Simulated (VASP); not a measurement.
Set up this calculation in VASP 6.6.1, as the native input.

* Task: single point
* Functional: PBE
* Dispersion: D3(BJ)
* Potentials or basis: VASP PAW PBE potentials, release 64 (Al, P)
* Cutoff: 400 eV
* k mesh: 9 × 9 × 1
* Occupations: gaussian, width 0.05 eV
* Spin: no spin polarisation
* Dipole correction: yes
* Further INCAR settings: ALGO = Normal; EDIFF = 1e-06; NBANDS = 16; NELMDL = -8

The structure of AlP lies in POSCAR:

```
AlP
1.0
    3.9263056458      0.0000000000      0.0000000000
   -1.9631528229      3.4002804323      0.0000000000
    0.0000000000      0.0000000000     17.5175017991
Al P
2 2
Direct
    0.3333333333      0.6666666667      0.2573854966
    0.3333333333      1.0000000000      0.4776652456
    0.6666666667      0.3333333333      0.2568859448
    0.6666666667      0.6666666667      0.4771656938
```

This cell differs from its parent crystal: layers slid over each other.

These files were run (other wordings do the same):

INCAR

```
SYSTEM = AlP
  ALGO = Normal
  DIPOL = 0.5 0.5 0.367
  EDIFF = 1E-6
  ENCUT = 400
  GGA = PE
  GGA_COMPAT = .FALSE.
  IDIPOL = 3
  ISIF = 2
  ISMEAR = 0
  IVDW = 12
  LASPH = .TRUE.
  LCHARG = .FALSE.
  LDIPOL = .TRUE.
  LREAL = .FALSE.
  LWAVE = .FALSE.
  NBANDS = 16
  NELM = 120
  NELMDL = -8
  PREC = Accurate
  SIGMA = 0.05
```

KPOINTS

```
k-points
0
G
  9 9 1
  0 0 0
```

Potentials or basis: VASP PAW PBE potentials, release 64 (Al, P).

Launch:

```console
$ cat potpaw_PBE.64/Al/POTCAR potpaw_PBE.64/P/POTCAR > POTCAR
$ mpirun -np 1 vasp_std > vasp.out
```

It gave:

```json
{
 "Largest force": "0.161 eV/Å",
 "Band gap on the k mesh": "1.73 eV (least direct gap 1.73 eV)",
 "Dispersion energy per atom": "-0.176 eV"
}
```

Caveat: the cell differs from its parent crystal (layers slid over each other).

Wall time 2.2 min on 1 thread of Intel(R) Xeon(R) Platinum 8124M CPU @ 3.00GHz (Skylake/Cascade Lake) (shared host), peak memory 0.34 GiB.
